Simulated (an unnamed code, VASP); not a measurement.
## FePt in VASP and in the unnamed code

```
Fe Pt
1.0
     2.73414    0.00000    0.00000
     0.00000    2.73414    0.00000
     0.00000    0.00000    3.78662
Fe Pt
1 1
Direct
  0.00000 0.00000 0.00000
  0.50000 0.50000 0.50000
```

Alike in both runs: task relaxation of cell and atoms; functional PBE; k mesh 16 × 16 × 12; occupations gaussian, width 0.1 eV; collinear spin.

|  | VASP | unnamed code |
| --- | --- | --- |
| version | VASP 6.6.1 | unnamed code |
| potentials or method | VASP PAW PBE potentials, release 64 (Fe, Pt) | scalar-relativistic, plane waves, PAW |
| plane-wave cutoff (eV) | 600 | 420 |
| valence electrons in the cell | 18 | 34 |

```csv
,VASP,unnamed code,unnamed code less VASP
"gap on the k mesh at the Fermi level, each at its own relaxed structure (eV)",none,none,-
net moment per atom (μB),1.64,1.65,+0.005
size of the moment on the site where the two differ most (μB),0.32,0.38,+0.057
relaxed volume (Å³/atom),14.00,14.02,+0.028
relaxed length of the cell vector where the two differ most in proportion (Å),2.726,2.728,+0.0027
```

Site moments also hang on the region over which each program counts them. A gap of «none» marks a metal or a gap that the smearing closes. VASP's potentials hold 18 valence electrons a cell and the unnamed code's 34, so a difference there can come from the potentials and not from the codes.

Spin-orbit coupling is off throughout.

Run times:

- unnamed code: 102 s of wall time on 1 thread of an Arm Neoverse V2, started by `dft run input.yaml --threads 1 --pin off --max-ram 2560MiB --backend cpu --events-out ev --progress --plain --runs-dir out`.

Each time is that of a single run on a shared host, so it is rough. The unnamed code's time covers its whole relaxation, of 4 steps. The unnamed code was a development build.
